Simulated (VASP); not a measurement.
# Ga2TeS5 (P6/mmm) in VASP: single point with PBE

Aim: the single point of Ga2TeS5 with PBE.

Everything below comes from runs of VASP 6.6.1. Logs are shortened: lines on timing, memory, paths and dates and some standing lists are left out, and cuts for length are marked.

## (1) The cell of the first run

The structure is hexagonal, space group P6/mmm (No. 191). The conventional cell has a = 4.925 Å, b = 4.925 Å, c = 10.292 Å, α = 90.00°, β = 90.00°, γ = 120.00°. Ga (site symmetry 6mm) has 1 Te at 3.15 Å and 12 S at 3.17 to 4.24 Å and 1 Ga at 3.99 Å within 4.3 Å. Te (site symmetry 6/mmm) has 6 S at 2.84 Å and 2 Ga at 3.15 Å within 3.7 Å. S (site symmetry mmm) has 4 S at 2.46 Å and 4 Ga at 3.17 Å within 3.3 Å. Within 3.7 Å of S (site symmetry -6m2) lie 3 Te at 2.84 Å and 3 S at 2.84 Å.

The cell was generated, and may not be a known phase.

## (2) Single point, PBE

Input file INCAR:

```
SYSTEM = Ga2TeS5
ALGO = Normal ; EDIFF = 1E-6
ENCUT = 500 ; GGA = PE
GGA_COMPAT = .False. ; ISIF = 2
ISMEAR = 0 ; LASPH = .True.
LCHARG = .False. ; LREAL = .False.
LWAVE = .False. ; NBANDS = 41
NELM = 120 ; PREC = Accurate
SIGMA = 0.15
```

Input file KPOINTS:

```
k-points
0
Gamma
  3 3 1
  0 0 0
```

Input file POSCAR:

```
Ga2TeS5
1.0
    4.9254476778     -0.0000000030      0.0000000000
   -2.4627238363      4.2655628155      0.0000000000
    0.0000000000      0.0000000000     10.2915315747
Ga Te S
2 1 5
Direct
    0.0000000000      0.0000000000      0.3061646416
    0.0000000000      0.0000000000      0.6938353584
    0.0000000000      0.0000000000      0.0000000000
    0.5000000000      0.0000000000      0.5000000000
    0.0000000000      0.5000000000      0.5000000000
    0.5000000000      0.5000000000      0.5000000000
    0.3333333333      0.6666666667      0.0000000000
    0.6666666667      0.3333333333      0.0000000000
```

Potentials or basis: VASP PAW PBE potentials, release 64 (Ga_d, Te, S).

Command:

```bash
cat potpaw_PBE.64/Ga_d/POTCAR potpaw_PBE.64/Te/POTCAR potpaw_PBE.64/S/POTCAR > POTCAR
mpirun -np 1 vasp_std > vasp.out
```

OUTCAR:

```text
SYSTEM = Ga2TeS5
   EDIFF = 1E-6
   ENCUT = 500
   GGA = PE
   ISIF = 2
   ISMEAR = 0
   LASPH = .True.
   LREAL = .False.
   NELM = 120
   PREC = Accurate

 ion  position               nearest neighbor table
   1  0.000  0.000  0.306-   3 3.15
   2  0.000  0.000  0.694-   3 3.15
   3  0.000  0.000  0.000-   7 2.84   8 2.84   8 2.84   7 2.84   8 2.84   7 2.84   1 3.15   2 3.15

   4  0.500  0.000  0.500-   6 2.46   6 2.46   5 2.46   5 2.46
   5  0.000  0.500  0.500-   6 2.46   6 2.46   4 2.46   4 2.46
   6  0.500  0.500  0.500-   5 2.46   5 2.46   4 2.46   4 2.46
   7  0.333  0.667  0.000-   3 2.84   3 2.84   3 2.84
   8  0.667  0.333  0.000-   3 2.84   3 2.84   3 2.84

  LATTYP: Found a hexagonal cell.
 ALAT       =     4.9254476778
 C/A-ratio  =     2.0894611511

  Lattice vectors:

 A1 = (   4.9254476778,  -0.0000000030,   0.0000000000)
 A2 = (  -2.4627238363,   4.2655628155,   0.0000000000)
 A3 = (   0.0000000000,   0.0000000000,  10.2915315747)

Analysis of symmetry for initial positions (statically):
=====================================================================
 Subroutine PRICEL returns:
 Original cell was already a primitive cell.

 Routine SETGRP: Setting up the symmetry group for a
 hexagonal supercell.

 Subroutine GETGRP returns: Found 24 space group operations
 (whereof 24 operations were pure point group operations)
 out of a pool of 24 trial point group operations.

The static configuration has the point symmetry D_6h.

Analysis of symmetry for dynamics (positions and initial velocities):
=====================================================================
 Subroutine PRICEL returns:
 Original cell was already a primitive cell.

 Routine SETGRP: Setting up the symmetry group for a
 hexagonal supercell.

 Subroutine GETGRP returns: Found 24 space group operations
 (whereof 24 operations were pure point group operations)
 out of a pool of 24 trial point group operations.

The dynamic configuration has the point symmetry D_6h.

 Subroutine INISYM returns: Found 24 space group operations
 (whereof 24 operations are pure point group operations),
 and found     1 'primitive' translations

----------------------------------------------------------------------------------------

                                     Primitive cell

  volume of cell :     216.2231

  direct lattice vectors                    reciprocal lattice vectors
     4.925447678 -0.000000003  0.000000000     0.203027230  0.117217826  0.000000000
    -2.462723836  4.265562816  0.000000000     0.000000000  0.234435652  0.000000000
     0.000000000  0.000000000 10.291531575     0.000000000  0.000000000  0.097167267

  length of vectors
     4.925447678  4.925447678 10.291531575     0.234435652  0.234435652  0.097167267

  position of ions in fractional coordinates (direct lattice)
     0.000000000  0.000000000  0.306164642
     0.000000000  0.000000000  0.693835358
     0.000000000  0.000000000  0.000000000
     0.500000000  0.000000000  0.500000000
     0.000000000  0.500000000  0.500000000
     0.500000000  0.500000000  0.500000000
     0.333333333  0.666666667  0.000000000
     0.666666667  0.333333333  0.000000000

  ion indices of the primitive-cell ions
   primitive index   ion index
                 1           1
                 2           2
                 3           3
                 4           4
                 5           5
                 6           6
                 7           7
                 8           8

----------------------------------------------------------------------------------------

 KPOINTS: k-points

Automatic generation of k-mesh.
 Grid dimensions read from file:
 generate k-points for:    3    3    1

 Generating k-lattice:

  Cartesian coordinates                     Fractional coordinates (reciprocal lattice)
     0.067675743  0.039072609  0.000000000     0.333333333  0.000000000  0.000000000
     0.000000000  0.078145217  0.000000000     0.000000000  0.333333333  0.000000000
     0.000000000  0.000000000  0.097167267     0.000000000  0.000000000  1.000000000

  Length of vectors
     0.078145217  0.078145217  0.097167267

  Shift w.r.t. Gamma in fractional coordinates (k-lattice)
     0.000000000  0.000000000  0.000000000

 Subroutine IBZKPT returns following result:
 ===========================================

 Found      3 irreducible k-points:

 Following reciprocal coordinates:
            Coordinates               Weight
  0.000000  0.000000  0.000000      1.000000
  0.333333  0.000000  0.000000      6.000000
  0.333333  0.333333  0.000000      2.000000
   k-points           NKPTS =      3   k-points in BZ     NKDIM =      3   number of bands    NBANDS=     41
   number of dos      NEDOS =    301   number of ions     NIONS =      8
   total plane-waves  NPLWV = 103680
   dimension x,y,z NGX =    36 NGY =   36 NGZ =   80
   dimension x,y,z NGXF=    72 NGYF=   72 NGZF=  160
   ions per type =               2   1   5
   NGX,Y,Z   is equivalent  to a cutoff of  12.15, 12.15, 12.92 a.u.
   NGXF,Y,Z  is equivalent  to a cutoff of  24.30, 24.30, 25.85 a.u.
 SYSTEM =  Ga2TeS5
   PREC   = accura    normal or accurate (medium, high low for compatibility)
   ISTART =      0    job   : 0-new  1-cont  2-samecut
   ICHARG =      2    charge: 1-file 2-atom 10-const
   ISPIN  =      1    spin polarized calculation?
   LNONCOLLINEAR =      F non collinear calculations
   LSORBIT =      F    spin-orbit coupling
   LASPH  =      T    aspherical Exc in radial PAW
   ENCUT  =  500.0 eV  36.75 Ry    6.06 a.u.   8.98  8.98 18.76*2*pi/ulx,y,z
   NELM   =    120;   NELMIN=  2; NELMDL= -5     # of ELM steps
   EDIFF  = 0.1E-05   stopping-criterion for ELM
   LREAL  =      F    real-space projection
   EDIFFG = 0.1E-04   stopping-criterion for IOM
   NSW    =      0    number of steps for IOM
   IBRION =     -1    ionic relax: 0-MD 1-quasi-New 2-CG
   NFREE  =      0    steps in history (QN), initial steepest desc. (CG)
   ISIF   =      2    stress and relaxation
   ISYM   =      2    0-nonsym 1-usesym 2-fastsym
   POTIM  = 0.5000    time-step for ionic-motion
   TEBEG  =    0.0;   TEEND  =   0.0 temperature during run
   PSTRESS=    0.0 pullay stress
   NELECT =      62.0000    total number of electrons
   NUPDOWN=      -1.0000    fix difference up-down
   EMIN   =  10.00;   EMAX   =-10.00  energy-range for DOS
   EFERMI =   0.00;   METHOD = LEGACY
   ISMEAR =     0;   SIGMA  =   0.15  broadening in eV -4-tet -1-fermi 0-gaus
   EFERMI_NEDOS =   21; number of points for ismear=-14 and -15
   IALGO  =     38    algorithm
   IMIX   =      4    mixing-type and parameters
     AMIX     =   0.40;   BMIX     =  1.00
     AMIX_MAG =   1.60;   BMIX_MAG =  1.00
  volume/ion in A,a.u.               =      27.03       182.39
  Fermi-wavevector in a.u.,A,eV,Ry     =   1.079538  2.040032 15.856269  1.165403
  Thomas-Fermi vector in A             =   2.215506
   LORBIT       =      0    0 simple, 1 ext, 2 COOP (PROOUT), +10 PAW based schemes
   GGA     = PE    functional components
   LHFCALC =     F    Hartree Fock is set to
   AEXX    =    0.0000 exact exchange contribution
   IVDW    =     0    specifies the selected vdW correction
   LEPSILON=     F    determine dielectric tensor
   LRPA    =     F    only Hartree local field effects (RPA)
 non-spin polarized calculation
 Gauss-broadening in eV      SIGMA  =   0.15
  energy-cutoff  :      500.00
  volume of cell :      216.22
 maximum number of plane-waves:      5511
 NGX is ok and might be reduce to    36

 number of electron      61.9999997 magnetization

 Free energy of the ion-electron system (eV)
  ---------------------------------------------------
  ext. energy  EPLUGINS =         0.00000000
  ---------------------------------------------------
  free energy    TOTEN  =       -24.90006684 eV

  energy without entropy =      -24.76331763  energy(sigma->0) =      -24.83169223

 E-fermi :   3.3058     XC(G=0):  -8.5320

 val. band max:        3.2742430681   @ k =   0.3333   0.0000   0.0000
 cond. band min:       3.4117663455   @ k =   0.3333   0.3333   0.0000
 fundamental gap:      0.1375232774
 Fermi energy:         3.3057757120

 k-point     1 :       0.0000    0.0000    0.0000
  band No.  band energies     occupation
      1     -12.9539      2.00000
      2     -11.6351      2.00000
      3     -11.6351      2.00000
      4     -11.6313      2.00000
      5     -11.6313      2.00000
      6     -11.6278      2.00000
[... 33 lines left out ...]
     40       8.0300      0.00000
     41       8.1146      0.00000

 k-point     2 :       0.3333    0.0000    0.0000
  band No.  band energies     occupation
      1     -12.3344      2.00000
      2     -11.6391      2.00000
      3     -11.6313      2.00000
      4     -11.6313      2.00000
      5     -11.6294      2.00000
      6     -11.6243      2.00000
[... 33 lines left out ...]
     40       6.7689      0.00000
     41       7.3153      0.00000

 k-point     3 :       0.3333    0.3333    0.0000
  band No.  band energies     occupation
      1     -11.6984      2.00000
      2     -11.6984      2.00000
      3     -11.6299      2.00000
      4     -11.6299      2.00000
      5     -11.6290      2.00000
      6     -11.6290      2.00000
[... 33 lines left out ...]
     40       6.5629      0.00000
     41       6.6431      0.00000

------------------------ aborting loop because EDIFF is reached ----------------------------------------

  FORCE on cell =-STRESS in cart. coord.  units (eV):
  Direction    XX          YY          ZZ          XY          YZ          ZX
  --------------------------------------------------------------------------------------
  -------------------------------------------------------------------------------------
  Total       -0.1821404     -0.1821404      0.0029881     -0.0000000     -0.0000000     -0.0000000
  in kB       -1.3496303     -1.3496303      0.0221414     -0.0000000     -0.0000000     -0.0000000
  external PRESSURE =      -0.8923731 kB  Pullay stress =       0.0000000 kB

 VOLUME and BASIS-vectors are now :
 -----------------------------------------------------------------------------
  energy-cutoff  :      500.00
  volume of cell :      216.22
      direct lattice vectors                 reciprocal lattice vectors
     4.925447678 -0.000000003  0.000000000     0.203027230  0.117217826  0.000000000
    -2.462723836  4.265562816  0.000000000     0.000000000  0.234435652  0.000000000
     0.000000000  0.000000000 10.291531575     0.000000000  0.000000000  0.097167267

 POSITION                                       TOTAL-FORCE (eV/Angst)
 -----------------------------------------------------------------------------------
      0.00000      0.00000      3.15090         0.000000     -0.000000     -0.015836
      0.00000      0.00000      7.14063         0.000000     -0.000000      0.015836
      0.00000      0.00000      0.00000        -0.000000      0.000000      0.000000
      2.46272     -0.00000      5.14577        -0.000000      0.000000      0.000000
     -1.23136      2.13278      5.14577        -0.000000      0.000000      0.000000
      1.23136      2.13278      5.14577        -0.000000      0.000000      0.000000
      0.00000      2.84371      0.00000         0.000000     -0.000000      0.000000
      2.46272      1.42185      0.00000        -0.000000      0.000000     -0.000000
 -----------------------------------------------------------------------------------
    total drift:                               -0.000000     -0.000000      0.000000

  FREE ENERGIE OF THE ION-ELECTRON SYSTEM (eV)
  ---------------------------------------------------
  free  energy   TOTEN  =       -24.9000668428 eV

  energy  without entropy=      -24.7633176254  energy(sigma->0) =      -24.83169223
```

Wall time 57 s (1 thread of Intel Xeon (Emerald Rapids), shared host); peak memory 0.31 GiB.

What came out:

| Property | Result |
| --- | --- |
| Free energy | -24.9001 eV |
| Pressure | -0.1 GPa |
| Largest force | 0.016 eV/Å |
| Band gap on the k mesh | zero (bands 31 and 32 overlap by 0.33 eV) |

Forces on the atoms (eV/Å):
```
Ga   0.000  0.000 -0.016
Ga   0.000  0.000  0.016
Te   0.000  0.000  0.000
S    0.000  0.000  0.000
S    0.000  0.000  0.000
S    0.000  0.000  0.000
S    0.000  0.000  0.000
S    0.000  0.000  0.000
```

Stress tensor (GPa, compression positive):
```
-0.13  0.00  0.00
 0.00 -0.13  0.00
 0.00  0.00  0.00
```

Caveat: the k points lie up to 0.61 Å⁻¹ apart; spin-orbit coupling is left out, which moves the levels of the heavy elements.

The gap in the log of VASP goes by the Fermi energy; the results here count the filled bands.